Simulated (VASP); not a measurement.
# MnS (F-43m) in VASP: notebook, part 2 of 3

VASP 6.6.1.

### Step 3. Single point, LDA (volume scaled by 1.02)

Input file INCAR:

```
ALGO = Normal
EDIFF = 1E-6
ENCUT = 520
GGA = CA
ISIF = 2
ISMEAR = 0
LASPH = True
LCHARG = True
LELF = True
LREAL = False
LVHAR = True
LWAVE = False
NBANDS = 16
NELM = 100
PREC = Accurate
SIGMA = 0.2
```

Input file KPOINTS:

```
k-points
0
Gamma
  14 14 14
```

Input file POSCAR:

```
MnS
1.0
    0.0000000000      2.4506076538      2.4506076538
    2.4506076538      0.0000000000      2.4506076538
    2.4506076538      2.4506076538      0.0000000000
Mn S
1 1
Direct
    0.0000000000      0.0000000000      0.0000000000
    0.7500000000      0.7500000000      0.7500000000
```

Potentials or basis: VASP PAW LDA potentials, release 64 (Mn_pv, S).

The run is started by

```
$ cat potpaw_LDA.64/Mn_pv/POTCAR potpaw_LDA.64/S/POTCAR > POTCAR
$ mpirun -np 1 vasp_std > vasp.out
```

OUTCAR:

```text
EDIFF = 1E-6
   ENCUT = 520
   GGA = CA
   ISIF = 2
   ISMEAR = 0
   LASPH = True
   LREAL = False
   NELM = 100
   PREC = Accurate

 ion  position               nearest neighbor table
   1  0.000  0.000  0.000-   2 2.12   2 2.12   2 2.12   2 2.12
   2  0.750  0.750  0.750-   1 2.12   1 2.12   1 2.12   1 2.12

  LATTYP: Found a face centered cubic cell.
 ALAT       =     4.9012153076

  Lattice vectors:

 A1 = (   0.0000000000,   2.4506076538,   2.4506076538)
 A2 = (   2.4506076538,   0.0000000000,   2.4506076538)
 A3 = (   2.4506076538,   2.4506076538,   0.0000000000)

Analysis of symmetry for initial positions (statically):
=====================================================================
 Subroutine PRICEL returns:
 Original cell was already a primitive cell.

 Routine SETGRP: Setting up the symmetry group for a
 face centered cubic supercell.

 Subroutine GETGRP returns: Found 24 space group operations
 (whereof 24 operations were pure point group operations)
 out of a pool of 48 trial point group operations.

The static configuration has the point symmetry T_d .

Analysis of symmetry for dynamics (positions and initial velocities):
=====================================================================
 Subroutine PRICEL returns:
 Original cell was already a primitive cell.

 Routine SETGRP: Setting up the symmetry group for a
 face centered cubic supercell.

 Subroutine GETGRP returns: Found 24 space group operations
 (whereof 24 operations were pure point group operations)
 out of a pool of 48 trial point group operations.

The dynamic configuration has the point symmetry T_d .

 Subroutine INISYM returns: Found 24 space group operations
 (whereof 24 operations are pure point group operations),
 and found     1 'primitive' translations

----------------------------------------------------------------------------------------

                                     Primitive cell

  volume of cell :      29.4341

  direct lattice vectors                    reciprocal lattice vectors
     0.000000000  2.450607654  2.450607654    -0.204031028  0.204031028  0.204031028
     2.450607654  0.000000000  2.450607654     0.204031028 -0.204031028  0.204031028
     2.450607654  2.450607654  0.000000000     0.204031028  0.204031028 -0.204031028

  length of vectors
     3.465682580  3.465682580  3.465682580     0.353392108  0.353392108  0.353392108

  position of ions in fractional coordinates (direct lattice)
     0.000000000  0.000000000  0.000000000
     0.750000000  0.750000000  0.750000000

  ion indices of the primitive-cell ions
   primitive index   ion index
                 1           1
                 2           2

----------------------------------------------------------------------------------------

 KPOINTS: k-points

Automatic generation of k-mesh.
 Grid dimensions read from file:
 generate k-points for:   14   14   14

 Generating k-lattice:

  Cartesian coordinates                     Fractional coordinates (reciprocal lattice)
    -0.014573645  0.014573645  0.014573645     0.071428571  0.000000000  0.000000000
     0.014573645 -0.014573645  0.014573645     0.000000000  0.071428571  0.000000000
     0.014573645  0.014573645 -0.014573645     0.000000000  0.000000000  0.071428571

  Length of vectors
     0.025242293  0.025242293  0.025242293

  Shift w.r.t. Gamma in fractional coordinates (k-lattice)
     0.000000000  0.000000000  0.000000000

 Subroutine IBZKPT returns following result:
 ===========================================

 Found    104 irreducible k-points:

 Following reciprocal coordinates:
            Coordinates               Weight
  0.000000  0.000000  0.000000      1.000000
  0.071429  0.000000  0.000000      8.000000
  0.142857  0.000000  0.000000      8.000000
  0.214286  0.000000  0.000000      8.000000
  0.285714  0.000000  0.000000      8.000000
  0.357143  0.000000  0.000000      8.000000
[... 16 lines left out ...]
  0.214286  0.142857  0.000000     24.000000
  0.285714  0.142857  0.000000     24.000000
 [... further k-points ...]
   k-points           NKPTS =    104   k-points in BZ     NKDIM =    104   number of bands    NBANDS=     16
   number of dos      NEDOS =    301   number of ions     NIONS =      2
   total plane-waves  NPLWV =  21952
   dimension x,y,z NGX =    28 NGY =   28 NGZ =   28
   dimension x,y,z NGXF=    56 NGYF=   56 NGZF=   56
   ions per type =               1   1
   NGX,Y,Z   is equivalent  to a cutoff of  13.43, 13.43, 13.43 a.u.
   NGXF,Y,Z  is equivalent  to a cutoff of  26.86, 26.86, 26.86 a.u.
 SYSTEM =  unknown system
   PREC   = accura    normal or accurate (medium, high low for compatibility)
   ISTART =      0    job   : 0-new  1-cont  2-samecut
   ICHARG =      2    charge: 1-file 2-atom 10-const
   ISPIN  =      1    spin polarized calculation?
   LNONCOLLINEAR =      F non collinear calculations
   LSORBIT =      F    spin-orbit coupling
   LASPH  =      T    aspherical Exc in radial PAW
   ENCUT  =  520.0 eV  38.22 Ry    6.18 a.u.   6.44  6.44  6.44*2*pi/ulx,y,z
   NELM   =    100;   NELMIN=  2; NELMDL= -5     # of ELM steps
   EDIFF  = 0.1E-05   stopping-criterion for ELM
   LREAL  =      F    real-space projection
   EDIFFG = 0.1E-04   stopping-criterion for IOM
   NSW    =      0    number of steps for IOM
   IBRION =     -1    ionic relax: 0-MD 1-quasi-New 2-CG
   NFREE  =      0    steps in history (QN), initial steepest desc. (CG)
   ISIF   =      2    stress and relaxation
   ISYM   =      2    0-nonsym 1-usesym 2-fastsym
   POTIM  = 0.5000    time-step for ionic-motion
   TEBEG  =    0.0;   TEEND  =   0.0 temperature during run
   PSTRESS=    0.0 pullay stress
   NELECT =      19.0000    total number of electrons
   NUPDOWN=      -1.0000    fix difference up-down
   EMIN   =  10.00;   EMAX   =-10.00  energy-range for DOS
   EFERMI =   0.00;   METHOD = LEGACY
   ISMEAR =     0;   SIGMA  =   0.20  broadening in eV -4-tet -1-fermi 0-gaus
   EFERMI_NEDOS =   21; number of points for ismear=-14 and -15
   IALGO  =     38    algorithm
   IMIX   =      4    mixing-type and parameters
     AMIX     =   0.40;   BMIX     =  1.00
     AMIX_MAG =   1.60;   BMIX_MAG =  1.00
  volume/ion in A,a.u.               =      14.72        99.32
  Fermi-wavevector in a.u.,A,eV,Ry     =   1.414845  2.673670 27.235963  2.001787
  Thomas-Fermi vector in A             =   2.536345
   LORBIT       =      0    0 simple, 1 ext, 2 COOP (PROOUT), +10 PAW based schemes
   GGA     = CA    functional components
   LHFCALC =     F    Hartree Fock is set to
   AEXX    =    0.0000 exact exchange contribution
   IVDW    =     0    specifies the selected vdW correction
   LEPSILON=     F    determine dielectric tensor
   LRPA    =     F    only Hartree local field effects (RPA)
 non-spin polarized calculation
 Gauss-broadening in eV      SIGMA  =   0.20
  energy-cutoff  :      520.00
  volume of cell :       29.43
 maximum number of plane-waves:       821
 NGX is ok and might be reduce to    28
   NGX = 13   NGY = 13   NGZ = 13

 number of electron      18.9999994 magnetization

 Free energy of the ion-electron system (eV)
  ---------------------------------------------------
  ext. energy  EPLUGINS =         0.00000000
  ---------------------------------------------------
  free energy    TOTEN  =       -15.60957397 eV

  energy without entropy =      -15.56276820  energy(sigma->0) =      -15.58617108

 E-fermi :   7.5372     XC(G=0): -11.6895

 val. band max:        7.5224708881   @ k =  -0.2857   0.2143   0.0714
 cond. band min:       7.5542812872   @ k =  -0.3571   0.0714   0.0000
 fundamental gap:      0.0318103992
 Fermi energy:         7.5371558446

 k-point     1 :       0.0000    0.0000    0.0000
  band No.  band energies     occupation
      1     -39.7547      2.00000
      2     -39.7547      2.00000
      3     -39.7547      2.00000
      4      -7.7927      2.00000
      5       2.7630      2.00000
      6       2.7630      2.00000
[... 8 lines left out ...]
     15      15.5586      0.00000
     16      15.5586      0.00000

 k-point     2 :       0.0714    0.0000    0.0000
  band No.  band energies     occupation
      1     -39.7562      2.00000
      2     -39.7549      2.00000
      3     -39.7549      2.00000
      4      -7.7358      2.00000
      5       2.6559      2.00000
      6       2.7831      2.00000
[... 8 lines left out ...]
     15      15.6805      0.00000
     16      15.6805      0.00000
[... 387 lines left out ...]
      5       2.0286      2.00000
      6       2.9036      2.00000
[... 8 lines left out ...]
     15      16.7018      0.00000
     16      16.9587      0.00000

 k-point    24 :       0.2857    0.1429    0.0000
  band No.  band energies     occupation
      1     -39.7702      2.00000
      2     -39.7591      2.00000
      3     -39.7588      2.00000
      4      -7.0557      2.00000
      5       1.7163      2.00000
      6       2.9333      2.00000
[... 8 lines left out ...]
     15      16.4684      0.00000
     16      17.2371      0.00000

 [... further k-points ...]
[... 5 lines left out ...]
  --------------------------------------------------------------------------------------
  -------------------------------------------------------------------------------------
  Total       -0.5230328     -0.5230328     -0.5230328      0.0000000      0.0000000      0.0000000
  in kB      -28.4700473    -28.4700473    -28.4700473      0.0000000      0.0000000      0.0000000
  external PRESSURE =     -28.4700473 kB  Pullay stress =       0.0000000 kB

 VOLUME and BASIS-vectors are now :
 -----------------------------------------------------------------------------
  energy-cutoff  :      520.00
  volume of cell :       29.43
      direct lattice vectors                 reciprocal lattice vectors
     0.000000000  2.450607654  2.450607654    -0.204031028  0.204031028  0.204031028
     2.450607654  0.000000000  2.450607654     0.204031028 -0.204031028  0.204031028
     2.450607654  2.450607654  0.000000000     0.204031028  0.204031028 -0.204031028

 POSITION                                       TOTAL-FORCE (eV/Angst)
 -----------------------------------------------------------------------------------
      0.00000      0.00000      0.00000         0.000000      0.000000      0.000000
      3.67591      3.67591      3.67591        -0.000000     -0.000000     -0.000000
 -----------------------------------------------------------------------------------
    total drift:                               -0.000000     -0.000000     -0.000001

  FREE ENERGIE OF THE ION-ELECTRON SYSTEM (eV)
  ---------------------------------------------------
  free  energy   TOTEN  =       -15.6095739704 eV

  energy  without entropy=      -15.5627681976  energy(sigma->0) =      -15.58617108
```

OSZICAR:

```text
N       E                     dE             d eps       ncg     rms          rms(c)
DAV:   1     0.146994039362E+03    0.14699E+03   -0.10627E+04  3328   0.127E+03
DAV:   2    -0.108942318145E+02   -0.15789E+03   -0.15232E+03  3824   0.341E+02
DAV:   3    -0.170834569971E+02   -0.61892E+01   -0.61548E+01  4024   0.748E+01
DAV:   4    -0.171552739252E+02   -0.71817E-01   -0.71807E-01  3912   0.836E+00
DAV:   5    -0.171566602419E+02   -0.13863E-02   -0.13863E-02  3920   0.118E+00    0.166E+01
DAV:   6    -0.174129294467E+02   -0.25627E+00   -0.19535E+01  3336   0.552E+01    0.126E+01
DAV:   7    -0.156570877585E+02    0.17558E+01   -0.73884E+00  3328   0.372E+01    0.535E+00
DAV:   8    -0.156103865606E+02    0.46701E-01   -0.23508E-01  3424   0.545E+00    0.548E-01
DAV:   9    -0.156096698599E+02    0.71670E-03   -0.16655E-02  3968   0.128E+00    0.242E-01
DAV:  10    -0.156095795468E+02    0.90313E-04   -0.41221E-04  3728   0.169E-01    0.175E-01
DAV:  11    -0.156095794727E+02    0.74118E-07   -0.10062E-04  4176   0.115E-01    0.253E-02
DAV:  12    -0.156095743252E+02    0.51475E-05   -0.24451E-05  4040   0.644E-02    0.191E-02
DAV:  13    -0.156095739704E+02    0.35476E-06   -0.30921E-06  3360   0.190E-02
   1 F= -.15609574E+02 E0= -.15586171E+02  d E =-.468058E-01
```

Run time: 43 s. Hardware: 1 thread of Intel Xeon Platinum 8488C (Sapphire Rapids), shared host; peak memory 0.17 GiB.

Results:

```
Free energy : -15.6096 eV
Pressure    : -2.8 GPa
```

Levels at points of the mesh, in eV from the Fermi level:
| k point | band 7 | band 8 | band 9 | band 10 | band 11 | band 12 |
| --- | --- | --- | --- | --- | --- | --- |
| (0.00, 0.00, 0.00) | -4.77 | -0.77 | -0.77 | 3.85 | 3.85 | 3.85 |
| (0.50, 0.00, 0.00) | -4.46 | -0.51 | -0.51 | -0.37 | 2.00 | 2.00 |
| (0.50, 0.50, 0.00) | -4.04 | -1.86 | -0.15 | -0.07 | 0.23 | 0.23 |

Caveat: the cell differs from its parent crystal (volume scaled by 1.02); the run has no spin polarisation; semilocal functionals often make such compounds metallic where correlation or magnetic order opens a gap, which also shifts bond lengths.

### Step 4. Single point, LDA

This run uses another cell than the first one, of 12.82 Å³/atom, 0.907 times its volume.

Input file INCAR:

```
SYSTEM = MnS
PREC     = Accurate       ! precision mode
ENCUT    = 520            ! plane-wave cutoff, eV
EDIFF    = 1E-7           ! SCF threshold, eV
ISMEAR   = 0              ! smearing method
SIGMA    = 0.2            ! smearing width, eV
LREAL    = .False.        ! projectors in reciprocal space
LASPH    = .True.         ! aspherical terms in the spheres
NELM     = 100            ! most SCF steps
ALGO     = Normal         ! electronic algorithm
ISIF     = 2              ! what is computed and relaxed
LWAVE    = .False.        ! write WAVECAR
LCHARG   = .True.         ! write CHGCAR
GGA      = CA             ! functional
LELF     = .True.         ! ELF
LVHAR    = .True.       
NBANDS   = 16             ! bands
```

Input file KPOINTS:

```
Automatic mesh
0
Gamma
  16 16 16
  0 0 0
```

Input file POSCAR:

```
MnS
1.0
    0.0000000000      2.3405416383      2.3405416383
    2.3405416383      0.0000000000      2.3405416383
    2.3405416383      2.3405416383      0.0000000000
Mn S
1 1
Direct
    0.0000000000      0.0000000000      0.0000000000
    0.7500000000      0.7500000000      0.7500000000
```

Potentials or basis: VASP PAW LDA potentials, release 64 (Mn_pv, S).

The run is started by

```
$ cat potpaw_LDA.64/Mn_pv/POTCAR potpaw_LDA.64/S/POTCAR > POTCAR
$ mpirun -np 1 vasp_std > vasp.out
```

OUTCAR:

```text
SYSTEM = MnS
   PREC = Accurate
   ENCUT = 520
   EDIFF = 1E-7
   ISMEAR = 0
   LREAL = .False.
   LASPH = .True.
   NELM = 100
   ISIF = 2
   GGA = CA

 ion  position               nearest neighbor table
   1  0.000  0.000  0.000-   2 2.03   2 2.03   2 2.03   2 2.03
   2  0.750  0.750  0.750-   1 2.03   1 2.03   1 2.03   1 2.03

  LATTYP: Found a face centered cubic cell.
 ALAT       =     4.6810832766

  Lattice vectors:

 A1 = (   0.0000000000,   2.3405416383,   2.3405416383)
 A2 = (   2.3405416383,   0.0000000000,   2.3405416383)
 A3 = (   2.3405416383,   2.3405416383,   0.0000000000)

Analysis of symmetry for initial positions (statically):
=====================================================================
 Subroutine PRICEL returns:
 Original cell was already a primitive cell.

 Routine SETGRP: Setting up the symmetry group for a
 face centered cubic supercell.

 Subroutine GETGRP returns: Found 24 space group operations
 (whereof 24 operations were pure point group operations)
 out of a pool of 48 trial point group operations.

[... 157 lines left out ...]
  ext. energy  EPLUGINS =         0.00000000
  ---------------------------------------------------
  free energy    TOTEN  =       -15.38095223 eV

  energy without entropy =      -15.34109494  energy(sigma->0) =      -15.36102358

 E-fermi :   9.2750     XC(G=0): -12.3941

 val. band max:        9.2684366167   @ k =  -0.2500   0.3750   0.1250
 cond. band min:       9.2770803093   @ k =   0.4375   0.3125   0.0000
 fundamental gap:      0.0086436926
 Fermi energy:         9.2750072632

 k-point     1 :       0.0000    0.0000    0.0000
  band No.  band energies     occupation
      1     -38.0189      2.00000
      2     -38.0189      2.00000
      3     -38.0189      2.00000
      4      -6.8270      2.00000
      5       3.9706      2.00000
      6       3.9706      2.00000
[... 433 lines left out ...]
      3     -38.0195      2.00000
      4      -6.6844      2.00000
      5       3.7569      2.00000
      6       4.0139      2.00000
[... 8 lines left out ...]
     15      18.0414      0.00000
     16      18.2556      0.00000

 [... further k-points ...]
[... 5 lines left out ...]
  --------------------------------------------------------------------------------------
  -------------------------------------------------------------------------------------
  Total        4.0507472      4.0507472      4.0507472      0.0000000     -0.0000000      0.0000000
  in kB      253.0851200    253.0851200    253.0851200      0.0000000     -0.0000000      0.0000000
  external PRESSURE =     253.0851200 kB  Pullay stress =       0.0000000 kB

 VOLUME and BASIS-vectors are now :
 -----------------------------------------------------------------------------
  energy-cutoff  :      520.00
  volume of cell :       25.64
      direct lattice vectors                 reciprocal lattice vectors
     0.000000000  2.340541638  2.340541638    -0.213625766  0.213625766  0.213625766
     2.340541638  0.000000000  2.340541638     0.213625766 -0.213625766  0.213625766
     2.340541638  2.340541638  0.000000000     0.213625766  0.213625766 -0.213625766

 POSITION                                       TOTAL-FORCE (eV/Angst)
 -----------------------------------------------------------------------------------
      0.00000      0.00000      0.00000         0.000000      0.000000      0.000000
      3.51081      3.51081      3.51081        -0.000000     -0.000000     -0.000000
 -----------------------------------------------------------------------------------
    total drift:                               -0.000001     -0.000001     -0.000001

  FREE ENERGIE OF THE ION-ELECTRON SYSTEM (eV)
  ---------------------------------------------------
  free  energy   TOTEN  =       -15.3809522320 eV

  energy  without entropy=      -15.3410949357  energy(sigma->0) =      -15.36102358
```

It took 57 s on 1 thread of Intel Xeon Platinum 8488C (Sapphire Rapids), shared host; peak memory 0.18 GiB.

Results:

```
Free energy : -15.3810 eV
Pressure    : 25.3 GPa
```

Caveat: the run has no spin polarisation; semilocal functionals often make such compounds metallic where correlation or magnetic order opens a gap, which also shifts bond lengths. With open d or f shells a metallic result of LDA can be an artefact of self-interaction; +U or a hybrid may open a gap.

### Step 5. Single point, LDA, collinear spin, ferromagnetic start

This run uses another cell than the first one, of 14.43 Å³/atom, 1.020 times its volume.

Input file INCAR:

```
PREC = Accurate ; ENCUT = 520
EDIFF = 1E-6 ; ISMEAR = 0
SIGMA = 0.2 ; LREAL = F
LASPH = T ; NELM = 150
ALGO = Normal ; ISIF = 2
LWAVE = F ; LCHARG = F
ISPIN = 2 ; MAGMOM = -0.13 0
LORBIT = 11 ; LMAXMIX = 4
GGA = CA ; NBANDS = 20
```

Input file KPOINTS:

```
Automatic mesh
0
Gamma
  14 14 14
```

Input file POSCAR:

```
MnS
1.0
    0.0000000000      2.4344847682      2.4344847682
    2.4344847682      0.0000000000      2.4344847682
    2.4344847682      2.4344847682      0.0000000000
Mn S
1 1
Direct
    0.0000000000      0.0000000000      0.0000000000
    0.7500000000      0.7500000000      0.7500000000
```

The run is started by

```
$ cat potpaw_LDA.64/Mn_pv/POTCAR potpaw_LDA.64/S/POTCAR > POTCAR
$ mpirun -np 1 vasp_std > vasp.out
```

It took 90 s on 1 thread of Intel Xeon Platinum 8488C (Sapphire Rapids), shared host; peak memory 0.21 GiB.

The run converged. Its results:

```
Free energy                                           : -15.6141 eV
Pressure                                              : 0.4 GPa
Net moment                                            : -0.01 μB per cell
Valence electrons inside the program's atomic spheres : Mn 12.16; S 3.75
```

Levels at points of the mesh, in eV from the Fermi level:
Spin up:
| k point | band 6 | band 7 | band 8 | band 9 | band 10 | band 11 | band 12 | band 13 |
| --- | --- | --- | --- | --- | --- | --- | --- | --- |
| (0.00, 0.00, 0.00) | -4.85 | -4.85 | -0.80 | -0.80 | 3.97 | 3.97 | 3.97 | 4.02 |
| (0.50, 0.00, 0.00) | -4.52 | -4.52 | -0.53 | -0.53 | -0.37 | 2.06 | 2.06 | 5.64 |
| (0.50, 0.50, 0.00) | -4.07 | -4.07 | -1.92 | -0.14 | -0.07 | 0.23 | 0.23 | 5.82 |
Spin down:
| k point | band 7 | band 8 | band 9 | band 10 | band 11 | band 12 |
| --- | --- | --- | --- | --- | --- | --- |
| (0.00, 0.00, 0.00) | -4.85 | -0.80 | -0.80 | 3.97 | 3.97 | 3.97 |
| (0.50, 0.00, 0.00) | -4.52 | -0.53 | -0.53 | -0.37 | 2.06 | 2.06 |
| (0.50, 0.50, 0.00) | -4.07 | -1.93 | -0.15 | -0.07 | 0.23 | 0.23 |

Caveat: semilocal functionals often make such compounds metallic where correlation or magnetic order opens a gap, which also shifts bond lengths. With open d or f shells a metallic result of LDA can be an artefact of self-interaction; +U or a hybrid may open a gap.

[end of part 2 of 3]
